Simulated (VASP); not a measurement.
## TiTe2: single point with PBE

System: TiTe2, a slab with vacuum.

```xyz
3
Lattice="3.7842 0.0000 0.0000 -1.8921 3.2772 0.0000 0.0000 0.0000 31.0348" Properties=species:S:1:pos:R:3 pbc="T T T"
Ti    0.0000    0.0000    9.0000
Te    0.0000    2.1848   10.7215
Te    1.8921    1.0924    7.2785
```

```json
{"Program": "VASP 6.6.1", "Task": "single point", "Functional": "PBE", "Potentials or basis": "VASP PAW PBE potentials, release 64 (Ti_sv, Te)", "Cutoff": "520 eV", "k mesh": "6 × 6 × 1", "Occupations": "fermi-dirac, width 0.02 eV", "Spin": "no spin polarisation", "Dipole correction": "yes", "Further INCAR settings": "ALGO = Normal; EDIFF = 1e-07; NBANDS = 19"}
```

```yaml
Largest_force: 0.010 eV/Å
Band_gap_on_the_k_mesh: zero (bands 12 and 13 overlap by 0.48 eV)
```

Forces in eV/Å, atoms in the order of the input:
```
Ti   0.000  0.000  0.000
Te   0.000  0.000  0.010
Te   0.000  0.000 -0.010
```

Levels at points of the mesh, in eV from the Fermi level:
```
           k point  band 10  band 11  band 12  band 13  band 14  band 15
(0.00, 0.00, 0.00)    -1.22     0.47     0.47     0.61     1.16     1.16
(0.50, 0.00, 0.00)    -1.69    -1.63    -0.61    -0.01     1.21     1.52
```

It took 71 s on 1 thread of Intel(R) Xeon(R) 6975P-C (Granite Rapids), on a shared host, peak memory 0.47 GiB.

Caveat: spin-orbit coupling is left out, which moves the levels of the heavy elements.
